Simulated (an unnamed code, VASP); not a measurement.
**One calculation of Te, two programs**

```
CELL_PARAMETERS angstrom
4.45800 0.04458 0.04458
-2.19039 3.83845 0.01632
0.05925 0.05925 5.92500
ATOMIC_POSITIONS crystal
Te 0.74500 0.00000 0.33333
Te 0.00000 0.74500 0.66667
Te 0.25500 0.25500 0.00000
```

Change from the starting cell: equal xy, yz and zx shear strains of +2 %, PAW files.

Alike in both runs: task electric field gradients; functional LDA; k mesh 9 × 9 × 6; occupations fermi-dirac, width 0.08 eV; no spin polarisation.

|  | VASP | unnamed code |
| --- | --- | --- |
| version | VASP 6.6.1 | unnamed code |
| potentials or method | VASP PAW LDA potentials, release 64 (Te) | PAW with the unnamed code's default frozen-core files, scalar-relativistic |
| plane-wave cutoff (eV) | 520 | 420 |
| valence electrons in the cell | 18 | 48 |

|  | VASP | unnamed code | unnamed code less VASP |
| --- | --- | --- | --- |
| pressure (GPa) | -0.1 | -0.3 | -0.16 |
| traceless stress, the component that is largest in VASP (GPa) | -0.99 | -0.98 | +0.011 |
| rms of the force components (eV/Å) | 0.319 | 0.295 | -0.0234 |
| size of Vzz on the site where it differs most (V/Å²) | 539.6 | 564.4 | +24.79 |

LDA's correlation is that of Perdew and Zunger in VASP and of Perdew and Wang (1992) in the unnamed code. Atom by atom the forces differ by 0.024 eV/Å (rms over components). VASP's potentials hold 18 valence electrons a cell and the unnamed code's 48, so a difference there can come from the potentials and not from the codes.

Neither program's run includes spin-orbit coupling.

Cost of the runs:

- unnamed code: 92 s of wall time on 1 thread of an Arm Neoverse V1, started by `dft run input.yaml --threads 1 --pin off --max-ram 6144MiB --backend cpu --events-out ev --progress --plain --runs-dir out`.

Each run was timed once on a host shared with other jobs, which can slow it. A time includes anything else that the run computed. The unnamed code was a development build.
